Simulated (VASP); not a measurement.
HfS2, 9 atoms in the cell. The cell holds a slab with vacuum, 9 atoms: a = 6.343 Å, b = 6.343 Å, c = 21.080 Å, α = 90.00°, β = 90.00°, γ = 120.00°. 

| Property | Result |
| --- | --- |
| Program | VASP 6.6.1 |
| Task | single point |
| Functional | PBE |
| Potentials or basis | VASP PAW PBE potentials, release 64 (S, Hf_pv) |
| Cutoff | 400 eV |
| k mesh | 6 × 6 × 1 |
| Occupations | gaussian, width 0.04 eV |
| Spin | no spin polarisation |
| Dipole correction | yes |
| Further INCAR settings | ALGO = Normal; EDIFF = 1e-06; NBANDS = 43; NELMDL = -8 |

Potentials or basis: VASP PAW PBE potentials, release 64 (S, Hf_pv).

Run with:

```bash
$ cat potpaw_PBE.64/S/POTCAR potpaw_PBE.64/Hf_pv/POTCAR > POTCAR
$ mpirun -np 1 vasp_std > vasp.out
```

Hardware: 1 thread of Intel(R) Xeon(R) Platinum 8259CL CPU @ 2.50GHz (Skylake/Cascade Lake), with other jobs on the host.

**Question.** How long does it take, and how much memory?

**Answer.** Run time: 16 min on 1 thread of Intel(R) Xeon(R) Platinum 8259CL CPU @ 2.50GHz (Skylake/Cascade Lake), on a shared host, peak memory 0.71 GiB. Counts: scf iterations 24, k points 20.
